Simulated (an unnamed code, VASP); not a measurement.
**Two plane-wave programs on GeSb4Te7**

```
Ge Sb Te
1.0
     4.49322    0.00000    0.00000
    -2.24661    3.89124    0.00000
     0.00000    0.00000   25.55254
Ge Sb Te
1 4 7
Direct
  0.00000 0.00000 0.50000
  0.66667 0.33333 0.92412
  0.33333 0.66667 0.35840
  0.33333 0.66667 0.07588
  0.66667 0.33333 0.64160
  0.33333 0.66667 0.86033
  0.66667 0.33333 0.13967
  0.00000 0.00000 0.70506
  0.66667 0.33333 0.43538
  0.33333 0.66667 0.56462
  0.00000 0.00000 0.00000
  0.00000 0.00000 0.29494
```

Change from the starting cell: equal strain along all axes, cell held, atoms relaxed: +4.0 %.

Alike in both runs: functional PBE; k mesh 12 × 12 × 2; occupations gaussian, width 0.02 eV; no spin polarisation.

The unnamed code relaxed the structure, and its values are those at the end. VASP's run is a single point on that final structure, the one shown.

|  | VASP | unnamed code |
| --- | --- | --- |
| version | VASP 6.6.1 | unnamed code |
| potentials or method | VASP PAW PBE potentials, release 64 (Ge_d, Sb, Te) | scalar-relativistic, plane waves, PAW |
| plane-wave cutoff (eV) | 500 | 420 |
| valence electrons in the cell | 76 | 186 |

VASP gave:

* gap on the k mesh at the Fermi level (eV): 0.28
* least direct gap on the mesh (eV): 0.54
* pressure (GPa): -1.9
* rms of the force components (eV/Å): 0.007

Q: What did the unnamed code give for the same quantities?

A: gap on the k mesh at the Fermi level (eV): 0.30; least direct gap on the mesh (eV): 0.55; pressure (GPa): -1.8; rms of the force components (eV/Å): 0.001.

VASP's potentials hold 76 valence electrons a cell and the unnamed code's 186, so a difference there can come from the potentials and not from the codes. The unnamed code's warnings: stress scf threshold loose.

Spin-orbit coupling is off throughout.

How long it took:

- unnamed code: 212 s of wall time on 2 threads of a virtual AMD Turin (Zen 5), started by `dft run input.yaml --threads 2 --pin off --max-ram 5120MiB --backend cpu --events-out ev --progress --plain --runs-dir out`.

Each run was timed once on a host shared with other jobs, which can slow it. The unnamed code's time covers its whole relaxation, of 5 steps. The unnamed code was a development build.
